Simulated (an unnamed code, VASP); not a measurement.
Nb: VASP beside the unnamed code

Contents of POSCAR:

```
Nb
1.0
    0.0000000000      2.1150000000      2.1150000000
    2.0092500000      0.0000000000      2.1150000000
    2.0092500000      2.1150000000      0.0000000000
Nb
1
Direct
    0.0000000000      0.0000000000      0.0000000000
```

Contents of INCAR.step1:

```
PREC = Accurate
ENCUT = 520
ISMEAR = 0
SIGMA = 0.15
LREAL = False
LASPH = True
NELM = 80
NBANDS = 12
GGA = PE
ALGO = Normal
EDIFF = 1E-4
LWAVE = True
LCHARG = False
```

The input INCAR.step2:

```
PREC = Accurate
ENCUT = 520
EDIFF = 1E-6
ISMEAR = 0
SIGMA = 0.15
LREAL = False
LASPH = True
NELM = 80
ALGO = Normal
ISIF = 2
LWAVE = False
LCHARG = False
METAGGA = R2SCAN
LMIXTAU = True
NBANDS = 12
ISTART = 1
```

File KPOINTS:

```
Automatic mesh
0
Gamma
  20 20 20
```

Input for the unnamed code:

```yaml
crystal:
  lattice:
    - [0.0, 2.115, 2.115]
    - [2.00925, 0.0, 2.115]
    - [2.00925, 2.115, 0.0]
  atoms:
    - { symbol: Nb, position: [0.0, 0.0, 0.0] }
basis:
  ecutwfc: 500
kpoints:
  mp_grid: { grid: [20, 20, 20] }
hamiltonian:
  xc: r2scan
scf:
  occupations: { method: gaussian, width: 0.15 }
output:
  forces: true
  stress: true
  eigenvalues: true
  write_density: true
  write_potential: true
  elf: true
  volumetric_format: npy
```

Change from the starting cell: strain -0.0500 x Voigt [1, 0, 0, 0, 0, 0], atoms carried along.

Alike in both runs: task single point; functional r2SCAN; k mesh 20 × 20 × 20; occupations gaussian, width 0.15 eV; no spin polarisation.

|  | VASP | unnamed code |
| --- | --- | --- |
| version | VASP 6.6.1 | unnamed code |
| potentials or method | VASP PAW PBE potentials, release 64 (Nb_sv) | scalar-relativistic, plane waves, PAW |
| plane-wave cutoff (eV) | 520 | 500 |
| valence electrons in the cell | 13 | 13 |

The unnamed code gave:

* gap on the k mesh at the Fermi level (eV): none
* pressure (GPa): 6.3
* traceless stress, the component that is largest in VASP (GPa): -9.87

Problem. What did VASP give for the same quantities?

Solution. gap on the k mesh at the Fermi level (eV): none; pressure (GPa): 6.1; traceless stress, the component that is largest in VASP (GPa): -9.83.

VASP's potentials were made for PBE, not for r2SCAN. A gap of «none» marks a metal or a gap that the smearing closes.

Time and hardware:

|  | VASP | unnamed code |
| --- | --- | --- |
| wall time | not given | 16 s |
| run on | 1 core | 1 thread |
| processor | Intel Xeon 6975P-C (Granite Rapids) | Arm Neoverse V2 |
| launch command | `mpirun -np 1 vasp_std > vasp.out` | `dft run input.yaml --threads 1 --pin off --max-ram 2560MiB --backend cpu --events-out ev --progress --plain --runs-dir out` |

Each run was timed once on a host shared with other jobs, which can slow it. A run may also have computed things that aren't shown. The unnamed code was a development build.
